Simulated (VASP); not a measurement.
Input of a VASP 6.6.1 run:

The input INCAR:

```
SYSTEM = MgSi
  PREC = Accurate
  ENCUT = 520
  EDIFF = 1E-6
  ISMEAR = 0
  SIGMA = 0.1
  LREAL = .FALSE.
  LASPH = .TRUE.
  NELM = 80
  ALGO = Normal
  ISIF = 2
  LWAVE = .FALSE.
  LCHARG = .TRUE.
  GGA = PS
  LELF = .TRUE.
  LVHAR = .TRUE.
  NBANDS = 14
```

Contents of KPOINTS:

```
Automatic mesh
0
G
  14 14 10
  0 0 0
```

The input POSCAR:

```
MgSi
1.0
    1.4125566066     -5.1553120618      0.0000000000
    1.4125566066      5.1553120618      0.0000000000
    0.0000000000      0.0000000000      4.3623997114
Mg Si
2 2
Direct
    0.8317138551      0.1682861449      0.7500000000
    0.1682861449      0.8317138551      0.2500000000
    0.4423934406      0.5576065594      0.2500000000
    0.5576065594      0.4423934406      0.7500000000
```

Potentials or basis: VASP PAW PBE potentials, release 64 (Mg, Si).

Command:

```bash
$ cat potpaw_PBE.64/Mg/POTCAR potpaw_PBE.64/Si/POTCAR > POTCAR
$ mpirun -np 1 vasp_std > vasp.out
```

Problem. Predict the pressure.

Solution. 7.1 GPa.

Problem. Predict the largest force.

Solution. 0.837 eV/Å.

Problem. Estimate the band gap on the k mesh.

Solution. Zero (bands 6 and 7 overlap by 3.25 eV).

Stress tensor (GPa, compression positive):
```
7.59 0.00 0.00
0.00 7.66 0.00
0.00 0.00 5.90
```

Caveat: the cell differs from its parent crystal (strained); the cell stands under pressure; the PAW data sets were made with another functional, which shifts forces and pressure a little.

The PBEsol single point behind this (4 atoms in its input) took 2.9 min (wall time) on one MPI rank of Intel Xeon Platinum 8488C (Sapphire Rapids). The host was shared with other jobs, which can slow a run.
